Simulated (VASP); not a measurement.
Input of a VASP 6.6.1 run:

The input INCAR:

```
SYSTEM = ReP
ALGO = Fast ; EDIFF = 1E-6
ENCUT = 520 ; GGA = PE
ISIF = 2 ; ISMEAR = 0
LASPH = .True. ; LCHARG = .False.
LREAL = .False. ; LWAVE = .False.
NBANDS = 20 ; NELM = 80
PREC = Accurate ; SIGMA = 0.05
```

The input KPOINTS:

```
k-points
0
Gamma
  10 10 8
  0 0 0
```

File POSCAR:

```
ReP
1.0
    3.8616844285      0.0000000000      0.0000000000
   -1.9308422143      3.3443168165      0.0000000000
    0.0000000000      0.0000000000      5.1222881671
Re P
2 2
Direct
    0.0000000000      0.0000000000      0.0000000000
    0.0000000000      0.0000000000      0.5000000000
    0.3333333333      0.6666666667      0.2500000000
    0.6666666667      0.3333333333      0.7500000000
```

Potentials or basis: VASP PAW PBE potentials, release 64 (Re, P).

Run with:

```bash
$ cat potpaw_PBE.64/Re/POTCAR potpaw_PBE.64/P/POTCAR > POTCAR
$ mpirun -np 1 vasp_std > vasp.out
```

(1) Estimate the pressure.

(2) What does it give for the band gap on the k mesh?

Results:

(1) -12.4 GPa.

(2) zero (bands 12 and 13 overlap by 1.12 eV).

Caveat: the cell stands under tension; spin-orbit coupling is left out, which moves the levels of the heavy elements.

Timing: the PBE single point behind this (4 atoms in its input) took 2.3 min on one MPI rank of AMD EPYC 9755. The host was shared, so the time is rough.
